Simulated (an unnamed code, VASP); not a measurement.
## One calculation of AlGa5As6, two programs

```xyz
12
Lattice="-4.0626 0.0000 0.0000 0.0000 5.7399 0.0000 0.0000 0.0000 -12.1814" Properties=species:S:1:pos:R:3 pbc="T T T"
Al    0.0000    0.0044    0.0000
As   -4.0626    4.3089  -10.1580
As   -2.0313    1.4254  -12.1814
As   -4.0626    4.3057   -6.0907
As   -2.0313    1.4339   -8.1225
As   -4.0626    4.3089   -2.0234
As   -2.0313    1.4339   -4.0589
Ga   -2.0313    2.8703  -10.1530
Ga    0.0000   -0.0012   -8.1224
Ga   -2.0313    2.8701   -6.0907
Ga    0.0000   -0.0012   -4.0590
Ga   -2.0313    2.8703   -2.0284
```

Alike in both runs: functional PBE; k mesh 8 × 6 × 4; occupations gaussian, width 0.1 eV; no spin polarisation.

The unnamed code relaxed the structure, and its values are those at the end. VASP's run is a single point on that final structure, the one shown.

|  | VASP | unnamed code |
| --- | --- | --- |
| version | VASP 6.6.1 | unnamed code |
| potentials or method | VASP PAW PBE potentials, release 64 (Al, As, Ga_d), cutoff 520 eV | scalar-relativistic, plane waves, PAW |
| valence electrons in the cell | 98 | 158 |

```tsv
	VASP	unnamed code	unnamed code less VASP
gap on the k mesh at the Fermi level (eV)	0.41	0.41	-0.003
least direct gap on the mesh (eV)	0.41	0.41	-0.003
pressure (GPa)	0.2	0.0	-0.16
rms of the force components (eV/Å)	0.003	0.003	+0.0002
```

VASP's potentials hold 98 valence electrons a cell and the unnamed code's 158, so a difference there can come from the potentials and not from the codes.

How long it took:

|  | unnamed code | VASP |
| --- | --- | --- |
| wall time | 10 min | not given |
| run on | 2 threads | 1 core |
| processor | Arm Neoverse N1 | Intel Xeon 6975P-C (Granite Rapids) |
| launch command | `dft run input.yaml --threads 2 --pin off --max-ram 5120MiB --backend cpu --events-out ev --progress --plain --runs-dir out` | `mpirun -np 1 vasp_std > vasp.out` |

Each time is that of a single run on a shared host, so it is rough. The unnamed code's time covers its whole relaxation, of 3 steps. The unnamed code was a development build.
